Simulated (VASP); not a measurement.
A run of VASP 6.6.1 is set up as follows.

The input INCAR:

```
SYSTEM = YPCl
PREC = Accurate ; ENCUT = 500
EDIFF = 1E-6 ; ISMEAR = -1
SIGMA = 0.1 ; LREAL = .False.
LASPH = .True. ; NELM = 120
ALGO = Normal ; ISIF = 2
LWAVE = .False. ; LCHARG = .False.
GGA = PS ; NBANDS = 32
GGA_COMPAT = .False.
```

The input KPOINTS:

```
Automatic mesh
0
Gamma
  8 8 5
  0 0 0
```

File POSCAR:

```
YPCl
1.0
    4.0952650000      0.0000000000      0.0000000000
    0.0000000000      4.0952650000      0.0000000000
    0.0000000000      0.0000000000      6.9219740000
Y P Cl
2 2 2
Direct
    0.0000000000      0.5000000000      0.1800000000
    0.5000000000      0.0000000000      0.8200000000
    0.0000000000      0.0000000000      0.0000000000
    0.5000000000      0.5000000000      0.0000000000
    0.0000000000      0.5000000000      0.6400000000
    0.5000000000      0.0000000000      0.3600000000
```

Potentials or basis: VASP PAW PBE potentials, release 64 (Y_sv, P, Cl).

The run is started by

```bash
$ cat potpaw_PBE.64/Y_sv/POTCAR potpaw_PBE.64/P/POTCAR potpaw_PBE.64/Cl/POTCAR > POTCAR
$ mpirun -np 1 vasp_std > vasp.out
```

Task: What does it give for the pressure?

Result: 24.4 GPa.

Task: Predict the band gap on the k mesh.

Result: Zero (bands 23 and 24 overlap by 1.48 eV).

Task: Estimate the largest force.

Result: 7.080 eV/Å.

Stress tensor (GPa, compression positive):
```
23.78  0.00  0.00
 0.00 23.78  0.00
 0.00  0.00 25.69
```

Caveat: the cell stands under pressure; the PAW data sets were made with another functional, which shifts forces and pressure a little.

Run time: the PBEsol single point behind this (6 atoms in its input) took 4.8 min of wall time on one MPI rank of Intel Xeon 8481C. The host was shared with other jobs, which can slow a run.
